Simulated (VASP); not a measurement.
Hf2Si:

```xyz
3
Lattice="0.0000 3.0163 3.0163 3.0163 0.0000 3.0163 3.0163 3.0163 0.0000" Properties=species:S:1:pos:R:3 pbc="T T T"
Hf    1.5082    1.5082    1.5082
Hf    4.5245    4.5245    4.5245
Si    0.0000    0.0000    0.0000
```

| Property | Result |
| --- | --- |
| Program | VASP 6.6.1 |
| Task | relaxation of cell and atoms |
| Functional | r2SCAN |
| Potentials or basis | VASP PAW PBE potentials, release 64 (Hf_pv, Si) |
| Cutoff | 550 eV |
| k mesh | 6 × 6 × 6 |
| Occupations | gaussian, width 0.1 eV |
| Spin | no spin polarisation |

At the start: pressure 18.2 GPa; volume 18.30 Å³/atom.

Q: Where does the relaxation end?

A: Over 4 steps the energy falls by 116.2 meV/atom and the volume is 20.55 Å³/atom (+12.3 %); space group Fm-3m (No. 225, to 0.1 Å) before and after.

The path:
| step | energy change (eV) | largest force (eV/Å) | pressure (GPa) | volume (Å³) |
| --- | --- | --- | --- | --- |
| 1 | 0.0000 | 0.0000 | 18.20 | 54.89 |
| 2 | 0.2894 | 0.0000 | -15.44 | 73.11 |
| 3 | -0.3481 | 0.0000 | -0.60 | 61.91 |
| 4 | -0.3487 | 0.0000 | -0.07 | 61.65 |

Final structure:
```
Hf Si
1.0
     0.00000    3.13546    3.13546
     3.13546    0.00000    3.13546
     3.13546    3.13546    0.00000
Hf Si
2 1
Direct
  0.25000 0.25000 0.25000
  0.75000 0.75000 0.75000
  0.00000 0.00000 0.00000
```

Caveat: the PAW data sets were made with another functional, which shifts forces and pressure a little.

Timing: the r2SCAN cell relaxation behind this (3 atoms in its input) took 7 min on one MPI rank of Intel Xeon 8481C. Launch command: `mpirun -np 1 vasp_std > vasp.out`. The host was shared with other jobs.
